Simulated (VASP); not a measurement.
A run of VASP 6.6.1:

The input INCAR:

```
  PREC = Accurate
  ENCUT = 520
  EDIFF = 1E-7
  ISMEAR = 0
  SIGMA = 0.02
  LREAL = Auto
  LASPH = True
  NELM = 80
  ALGO = Normal
  ISIF = 2
  LWAVE = False
  LCHARG = True
  GGA = PE
  IVDW = 12
  LELF = True
  LVHAR = True
  NBANDS = 78
```

File KPOINTS:

```
Automatic mesh
0
Gamma
  2 2 2
```

The input POSCAR:

```
Si8O15
1.0
    0.0000000000      5.0462000000      4.4946000000
    4.0970000000      0.0000000000      4.4946000000
    4.0970000000      5.0462000000      0.0000000000
Si O
8 15
Direct
    0.2005853762      0.0515184214      0.9494830947
    0.2861926906      0.4482381949      0.0628156253
    0.8020802914      0.9494221228      0.0471314943
    0.2077059551      0.0450049301      0.4480923348
    0.7164717571      0.5403284248      0.4480355888
    0.7994505828      0.9522799923      0.5482559819
    0.3000488055      0.4543100816      0.5478791428
    0.6989895127      0.5483829089      0.9490783147
    0.3985868027      0.5190414938      0.2174851476
    0.2657035682      0.1570998876      0.6115531964
    0.3695167106      0.7137273143      0.5152030064
    0.4672281333      0.1126171854      0.1519168092
    0.0962538826      0.9932278853      0.2836302598
    0.2315366673      0.3473951764      0.8843372285
    0.1340303257      0.7880250745      0.9822456289
    0.9058127509      0.0185019894      0.7106371363
    0.7706038316      0.6513139375      0.1113193499
    0.8652164548      0.2150026832      0.0163369251
    0.9650116800      0.6153564154      0.6474104818
    0.5941239466      0.4819739999      0.7896819814
    0.7364602259      0.8463500856      0.3828314428
    0.6362842669      0.2840207288      0.4818795144
    0.5351822812      0.8859512661      0.8458301144
```

Potentials or basis: VASP PAW PBE potentials, release 64 (Si, O).

Launch:

```bash
$ cat potpaw_PBE.64/Si/POTCAR potpaw_PBE.64/O/POTCAR > POTCAR
$ mpirun -np 1 vasp_std > vasp.out
```

Hardware: 1 thread of Intel(R) Xeon(R) Platinum 8259CL CPU @ 2.50GHz (Skylake/Cascade Lake) (shared host).

How long does it take, and how much memory?

Wall time 5 min on 1 thread of Intel(R) Xeon(R) Platinum 8259CL CPU @ 2.50GHz (Skylake/Cascade Lake), with other jobs on the host, peak memory 0.35 GiB. Counts: scf iterations 15, k points 8.
